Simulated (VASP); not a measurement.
**NaCl: single point with PBEsol**

NaCl:

```
CELL_PARAMETERS angstrom
0.00000 2.63619 2.63619
2.63619 0.00000 2.63619
2.63619 2.63619 0.00000
ATOMIC_POSITIONS crystal
Na 0.00000 0.00000 0.00000
Cl 0.50000 0.50000 0.50000
```

* Program: VASP 6.6.1
* Task: single point
* Functional: PBEsol
* Potentials or basis: VASP PAW PBE potentials, release 64 (Na_pv, Cl)
* Cutoff: 500 eV
* k mesh: 18 × 18 × 18
* Occupations: gaussian, width 0.02 eV
* Spin: no spin polarisation

| Property | Result |
| --- | --- |
| Pressure | 7.3 GPa |
| Band gap on the k mesh | 5.80 eV |

Levels at points of the mesh, in eV from the valence-band top:
```csv
k point,band 5,band 6,band 7,band 8,band 9,band 10
"(0.00, 0.00, 0.00)",0.00,0.00,0.00,5.80,11.12,11.12
"(0.50, 0.00, 0.00)",-2.69,-0.41,-0.41,7.38,11.30,11.30
"(0.50, 0.50, 0.00)",-2.32,-0.84,-0.84,7.60,7.98,12.65
```

Wall time 53 s on 1 thread of Intel Xeon 8481C, with other jobs on the host, peak memory 0.21 GiB.

Caveat: the cell stands under pressure; the PAW data sets were made with another functional, which shifts forces and pressure a little. A k mesh can miss the band edges.
